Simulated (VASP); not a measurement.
Write the native input for VASP 6.6.1 that does the following.

| Quantity | Value |
| --- | --- |
| Task | relaxation of cell and atoms |
| Functional | PBE |
| Potentials or basis | VASP PAW PBE potentials, release 64 (Re, Br) |
| Cutoff | 600 eV |
| k mesh | 4 × 4 × 4 |
| Occupations | gaussian, width 0.1 eV |
| Spin | collinear spin |
| Starting moments | [0.19, 0.0, 0.0] μB |
| Dipole correction | no |
| Further INCAR settings | ALGO = Normal; EDIFF = 1e-07; IBRION = 2; EDIFFG = -0.04; NSW = 90; ISIF = 3 |

The structure of ReBr2 lies in POSCAR:

```
ReBr2
1.0
    0.0000000000      3.3036017299      3.3036017299
    3.3036017299      0.0000000000      3.3036017299
    3.3036017299      3.3036017299      0.0000000000
Re Br
1 2
Direct
    0.0000000000      0.0000000000      0.0000000000
    0.2500000000      0.2500000000      0.2500000000
    0.7500000000      0.7500000000      0.7500000000
```

These files were run (other wordings do the same):

INCAR

```
SYSTEM = ReBr2
PREC = Accurate
ENCUT = 600
EDIFF = 1E-7
ISMEAR = 0
SIGMA = 0.1
LREAL = .False.
LASPH = .True.
NELM = 150
ALGO = Normal
ISIF = 3
LWAVE = .False.
LCHARG = .False.
ISPIN = 2
MAGMOM = 0.19 0 0
LORBIT = 11
LMAXMIX = 4
GGA = PE
IBRION = 2
NSW = 90
EDIFFG = -0.04
```

KPOINTS

```
regular mesh
0
Gamma
  4 4 4
  0 0 0
```

Potentials or basis: VASP PAW PBE potentials, release 64 (Re, Br).

Launch:

```sh
$ cat potpaw_PBE.64/Re/POTCAR potpaw_PBE.64/Br/POTCAR > POTCAR
$ mpirun -np 1 vasp_std > vasp.out
```

Results of the run:

| Property | Result |
| --- | --- |
| Relaxed volume | 20.89 Å³/atom |
| Relaxed cell | a = 4.458 Å, b = 4.458 Å, c = 4.458 Å, α = 60.00°, β = 60.00°, γ = 60.00° |
| Space group after relaxing (to 0.1 Å) | Fm-3m (No. 225) |
| Energy gained by relaxing | 106.3 meV/atom |
| Ionic steps | 3 |
| Pressure after relaxing | -0.1 GPa |
| Net moment | 0.73 μB per cell |
| Site moments | Re +0.62; Br +0.01 μB |
| Valence electrons inside the program's atomic spheres | Re 5.55; Br 4.84 |

Caveat: the k points lie up to 0.43 Å⁻¹ apart in the final cell.

Wall time 4.1 min on 1 thread of Intel Xeon 8259CL, with other jobs on the host, peak memory 0.29 GiB.
